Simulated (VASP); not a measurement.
Runs of VASP 6.6.1 on LuH2. The structure is that of space group Fm-3m (No. 225), or close to it. The cells are those of the table. 

```csv
task,cell,gap on the mesh (eV),pressure (GPa)
relaxation of cell and atoms,"relaxed to 10 GPa from a = 3.559 Å, angles 60.0°, 3 atoms",none,10.1
single point,"a = 3.531 Å, angles 60.0°, 3 atoms",none,-1.5
relaxation of cell and atoms,"relaxed to 2 GPa from a = 3.559 Å, angles 60.0°, 3 atoms",none,2.0
relaxation of cell and atoms,"relaxed to -2 GPa from a = 3.559 Å, angles 60.0°, 3 atoms",none,-1.9
single point,"a = 3.506 Å, angles 60.0°, 3 atoms",none,(a)
```

Alike in all rows: level PBEsol; potentials or basis VASP PAW PBE potentials, release 64 (Lu, H); no spin polarisation; k mesh 11 × 11 × 11; cutoff (eV) 600; smearing fermi-dirac 0.1 eV.

Fill in the values left out.

(a) 0.5.

Caveats: the PAW data sets were made with another functional, which shifts forces and pressure a little; spin-orbit coupling is left out, which moves the levels of the heavy elements; an odd number of electrons without spin polarisation forces a metal; a magnetic or distorted state may lie lower; the cell is relaxed towards a set pressure, so the run minimises the enthalpy, not the energy (at least some runs).

A k mesh can miss the band edges, and the runs leave out spin-orbit coupling on Lu.

A gap of «none» marks levels without a gap at the run's occupations.

Wall time of the runs with 3 atoms in the input: PBEsol single point (2 runs), 70 to 79 s each; PBEsol cell relaxation (3 runs), 2.7 to 3.3 min each. They ran on one MPI rank of Intel Xeon 8259CL. Launch command: `mpirun -np 1 vasp_std > vasp.out`. Each time covers all that its run computed. The hosts were shared, so the times are rough.
